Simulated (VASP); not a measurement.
# CsCl (Fm-3m) in VASP: notebook, part 2 of 2

VASP 6.6.1. Earlier steps stand in the parts before.

## (3) Electric field gradients, PBE (volume scaled by 0.975)

File INCAR:

```
SYSTEM = CsCl
PREC = Accurate ; ENCUT = 400
EDIFF = 1E-8 ; ISMEAR = -1
SIGMA = 0.02 ; LREAL = .False.
LASPH = .True. ; NELM = 120
ALGO = Normal ; ISIF = 2
LWAVE = .False. ; LCHARG = .False.
GGA = PE ; LEFG = .True.
NBANDS = 15 ; GGA_COMPAT = .False.
```

File KPOINTS:

```
Automatic mesh
0
Gamma
  6 6 6
  0 0 0
```

File POSCAR:

```
CsCl
1.0
    0.0000000000      3.4805028071      3.4805028071
    3.4805028071      0.0000000000      3.4805028071
    3.4805028071      3.4805028071      0.0000000000
Cs Cl
1 1
Direct
    0.0000000000      0.0000000000      0.0000000000
    0.5000000000      0.5000000000      0.5000000000
```

Potentials or basis: VASP PAW PBE potentials, release 64 (Cs_sv, Cl).

On the command line:

```sh
> cat potpaw_PBE.64/Cs_sv/POTCAR potpaw_PBE.64/Cl/POTCAR > POTCAR
> mpirun -np 1 vasp_std > vasp.out
```

OUTCAR:

```text
SYSTEM = CsCl
   PREC = Accurate
   ENCUT = 400
   EDIFF = 1E-8
   ISMEAR = -1
   LREAL = .False.
   LASPH = .True.
   NELM = 120
   ISIF = 2
   GGA = PE

 ion  position               nearest neighbor table
   1  0.000  0.000  0.000-
   2  0.500  0.500  0.500-

  LATTYP: Found a face centered cubic cell.
 ALAT       =     6.9610056142

  Lattice vectors:

 A1 = (   0.0000000000,   3.4805028071,   3.4805028071)
 A2 = (   3.4805028071,   0.0000000000,   3.4805028071)
 A3 = (   3.4805028071,   3.4805028071,   0.0000000000)

Analysis of symmetry for initial positions (statically):
=====================================================================
 Subroutine PRICEL returns:
 Original cell was already a primitive cell.

 Routine SETGRP: Setting up the symmetry group for a
 face centered cubic supercell.

 Subroutine GETGRP returns: Found 48 space group operations
 (whereof 48 operations were pure point group operations)
 out of a pool of 48 trial point group operations.

The static configuration has the point symmetry O_h .

Analysis of symmetry for dynamics (positions and initial velocities):
=====================================================================
 Subroutine PRICEL returns:
 Original cell was already a primitive cell.

 Routine SETGRP: Setting up the symmetry group for a
 face centered cubic supercell.

 Subroutine GETGRP returns: Found 48 space group operations
 (whereof 48 operations were pure point group operations)
 out of a pool of 48 trial point group operations.

The dynamic configuration has the point symmetry O_h .

 Subroutine INISYM returns: Found 48 space group operations
 (whereof 48 operations are pure point group operations),
 and found     1 'primitive' translations

----------------------------------------------------------------------------------------

                                     Primitive cell

  volume of cell :      84.3249

  direct lattice vectors                    reciprocal lattice vectors
     0.000000000  3.480502807  3.480502807    -0.143657405  0.143657405  0.143657405
     3.480502807  0.000000000  3.480502807     0.143657405 -0.143657405  0.143657405
     3.480502807  3.480502807  0.000000000     0.143657405  0.143657405 -0.143657405

  length of vectors
     4.922174274  4.922174274  4.922174274     0.248821924  0.248821924  0.248821924

  position of ions in fractional coordinates (direct lattice)
     0.000000000  0.000000000  0.000000000
     0.500000000  0.500000000  0.500000000

  ion indices of the primitive-cell ions
   primitive index   ion index
                 1           1
                 2           2

----------------------------------------------------------------------------------------

 KPOINTS: Automatic mesh

Automatic generation of k-mesh.
 Grid dimensions read from file:
 generate k-points for:    6    6    6

 Generating k-lattice:

  Cartesian coordinates                     Fractional coordinates (reciprocal lattice)
[... 69 lines left out ...]
   IMIX   =      4    mixing-type and parameters
     AMIX     =   0.40;   BMIX     =  1.00
     AMIX_MAG =   1.60;   BMIX_MAG =  1.00
  volume/ion in A,a.u.               =      42.16       284.53
  Fermi-wavevector in a.u.,A,eV,Ry     =   0.940725  1.777713 12.040668  0.884964
  Thomas-Fermi vector in A             =   2.068166
   LORBIT       =      0    0 simple, 1 ext, 2 COOP (PROOUT), +10 PAW based schemes
   GGA     = PE    functional components
   LHFCALC =     F    Hartree Fock is set to
   AEXX    =    0.0000 exact exchange contribution
   IVDW    =     0    specifies the selected vdW correction
   LEPSILON=     F    determine dielectric tensor
   LRPA    =     F    only Hartree local field effects (RPA)
 non-spin polarized calculation
  energy-cutoff  :      400.00
  volume of cell :       84.32
 maximum number of plane-waves:      1544
   NGX = 17   NGY = 17   NGZ = 17

 number of electron      16.0000000 magnetization

 Free energy of the ion-electron system (eV)
  ---------------------------------------------------
  ext. energy  EPLUGINS =         0.00000000
  ---------------------------------------------------
  free energy    TOTEN  =        -6.62735155 eV

  energy without entropy =       -6.62735155  energy(sigma->0) =       -6.62735155

 E-fermi :  -0.9722     XC(G=0):  -7.2919

 val. band max:       -1.4844254412   @ k =   0.5000   0.5000   0.0000
 cond. band min:       3.4818341518   @ k =   0.0000   0.0000   0.0000
 fundamental gap:      4.9662595930
 Fermi energy:        -0.9721505952

 k-point     1 :       0.0000    0.0000    0.0000
  band No.  band energies     occupation
      1     -20.3979      2.00000
      2     -13.3914      2.00000
      3      -7.1134      2.00000
      4      -7.1134      2.00000
      5      -7.1134      2.00000
      6      -1.5103      2.00000
      7      -1.5103      2.00000
      8      -1.5103      2.00000
      9       3.4818      0.00000
     10       5.5508      0.00000
     11       5.5508      0.00000
     12       5.5508      0.00000
     13       6.4785      0.00000
     14       6.4785      0.00000
[... 257 lines left out ...]
      2     -13.4140      2.00000
      3      -7.4898      2.00000
      4      -7.3573      2.00000
      5      -7.1781      2.00000
      6      -1.8058      2.00000
      7      -1.5034      2.00000
      8      -1.5033      2.00000
      9       4.6690      0.00000
     10       6.3197      0.00000
     11       6.4615      0.00000
     12       7.9599      0.00000
     13       8.2291      0.00000
     14       8.8308      0.00000
     15       9.8492      0.00000

------------------------ aborting loop because EDIFF is reached ----------------------------------------

  FORCE on cell =-STRESS in cart. coord.  units (eV):
  Direction    XX          YY          ZZ          XY          YZ          ZX
  --------------------------------------------------------------------------------------
  -------------------------------------------------------------------------------------
  Total        0.3669736      0.3669736      0.3669736      0.0000000     -0.0000000      0.0000000
  in kB        6.9725155      6.9725155      6.9725155      0.0000000     -0.0000000      0.0000000
  external PRESSURE =       6.9725155 kB  Pullay stress =       0.0000000 kB

 VOLUME and BASIS-vectors are now :
 -----------------------------------------------------------------------------
  energy-cutoff  :      400.00
  volume of cell :       84.32
      direct lattice vectors                 reciprocal lattice vectors
     0.000000000  3.480502807  3.480502807    -0.143657405  0.143657405  0.143657405
     3.480502807  0.000000000  3.480502807     0.143657405 -0.143657405  0.143657405
     3.480502807  3.480502807  0.000000000     0.143657405  0.143657405 -0.143657405

 POSITION                                       TOTAL-FORCE (eV/Angst)
 -----------------------------------------------------------------------------------
      0.00000      0.00000      0.00000        -0.000000     -0.000000     -0.000000
      3.48050      3.48050      3.48050         0.000000      0.000000      0.000000
 -----------------------------------------------------------------------------------
    total drift:                                0.000000     -0.000000      0.000000

  FREE ENERGIE OF THE ION-ELECTRON SYSTEM (eV)
  ---------------------------------------------------
  free  energy   TOTEN  =        -6.6273515541 eV

  energy  without entropy=       -6.6273515541  energy(sigma->0) =       -6.62735155

 Electric field gradients (V/A^2)
---------------------------------------------------------------------
 ion       V_xx      V_yy      V_zz      V_xy      V_xz      V_yz
---------------------------------------------------------------------
   1       0.000    -0.000     0.000    -0.001    -0.001    -0.001
   2      -0.000     0.000    -0.000    -0.001    -0.001    -0.001
---------------------------------------------------------------------

 Electric field gradients after diagonalization (V/A^2)
 (convention: |V_zz| > |V_xx| > |V_yy|)
----------------------------------------------------------------------
 ion       V_xx      V_yy      V_zz     asymmetry (V_yy - V_xx)/ V_zz
----------------------------------------------------------------------
   1       0.001     0.001    -0.002       0.000
   2       0.001     0.001    -0.001       0.000
----------------------------------------------------------------------

           NMR quadrupolar parameters

 Cq : quadrupolar parameter    Cq=e*Q*V_zz/h
 eta: asymmetry parameters     (V_yy - V_xx)/ V_zz
 Q  : nuclear electric quadrupole moment in mb (millibarn)
----------------------------------------------------------------------
 ion       Cq(MHz)       eta       Q (mb)
----------------------------------------------------------------------
   1      -0.000       0.000       1.000
   2      -0.000       0.000       1.000
----------------------------------------------------------------------
```

OSZICAR:

```text
N       E                     dE             d eps       ncg     rms          rms(c)
DAV:   1     0.885583351308E+02    0.88558E+02   -0.55936E+03   480   0.732E+02
DAV:   2     0.571242661542E+00   -0.87987E+02   -0.78669E+02   674   0.149E+02
DAV:   3    -0.699011260832E+01   -0.75614E+01   -0.75314E+01   592   0.486E+01
DAV:   4    -0.706422469483E+01   -0.74112E-01   -0.74099E-01   592   0.593E+00
DAV:   5    -0.706517751474E+01   -0.95282E-03   -0.95280E-03   606   0.676E-01    0.246E+00
DAV:   6    -0.663938675603E+01    0.42579E+00   -0.58262E-01   578   0.390E+00    0.175E+00
DAV:   7    -0.660919097820E+01    0.30196E-01   -0.17421E-01   607   0.201E+00    0.116E+00
DAV:   8    -0.662492494648E+01   -0.15734E-01   -0.19108E-02   501   0.878E-01    0.218E-01
DAV:   9    -0.662635713240E+01   -0.14322E-02   -0.38509E-03   592   0.312E-01    0.128E-01
DAV:  10    -0.662730576892E+01   -0.94864E-03   -0.80576E-04   480   0.179E-01    0.279E-02
DAV:  11    -0.662734237457E+01   -0.36606E-04   -0.51918E-05   578   0.446E-02    0.970E-03
DAV:  12    -0.662735130210E+01   -0.89275E-05   -0.14396E-05   494   0.246E-02    0.221E-03
DAV:  13    -0.662735149477E+01   -0.19267E-06   -0.23447E-07   634   0.298E-03    0.190E-03
DAV:  14    -0.662735159064E+01   -0.95875E-07   -0.20689E-07   522   0.277E-03    0.198E-04
DAV:  15    -0.662735155881E+01    0.31830E-07   -0.63172E-09   485   0.580E-04    0.216E-04
DAV:  16    -0.662735155410E+01    0.47174E-08   -0.21501E-09   415   0.295E-04
   1 F= -.66273516E+01 E0= -.66273516E+01  d E =-.127682E-11
```

stdout:

```text
POSCAR found type information on POSCAR CsCl
 POSCAR found :  2 types and       2 ions
 scaLAPACK will be used
 LDA part: xc-table for (Slater+PW92), standard interpolation
 POSCAR, INCAR and KPOINTS ok, starting setup
 FFT: planning ... GRIDC
 FFT: planning ... GRID_SOFT
 FFT: planning ... GRID
 WAVECAR not read
 entering main loop
ion   1

ion   2
```

Run time: 24 s. Hardware: 1 thread of Intel Xeon 8259CL, shared host; peak memory 0.18 GiB.

Results:

```yaml
Free_energy: -6.6274 eV
Pressure: 0.7 GPa
Band_gap_on_the_k_mesh: 4.97 eV, indirect (least direct gap 4.99 eV)
```

Levels at points of the mesh, in eV from the valence-band top:
```
           k point  band 5  band 6  band 7  band 8  band 9  band 10  band 11  band 12
(0.00, 0.00, 0.00)   -5.63   -0.03   -0.03   -0.03    4.97     7.04     7.04     7.04
(0.50, 0.00, 0.00)   -5.64   -0.67   -0.39   -0.39    7.00     7.87     8.77     8.77
(0.50, 0.50, 0.00)   -5.80    0.00    0.00    0.00    5.49     7.41     8.98     9.29
```

Caveat: without QUAD_EFG the Cq values of the log hold for a quadrupole moment of 1 mb, not for the nuclei; spin-orbit coupling is left out, which moves the levels of the heavy elements.
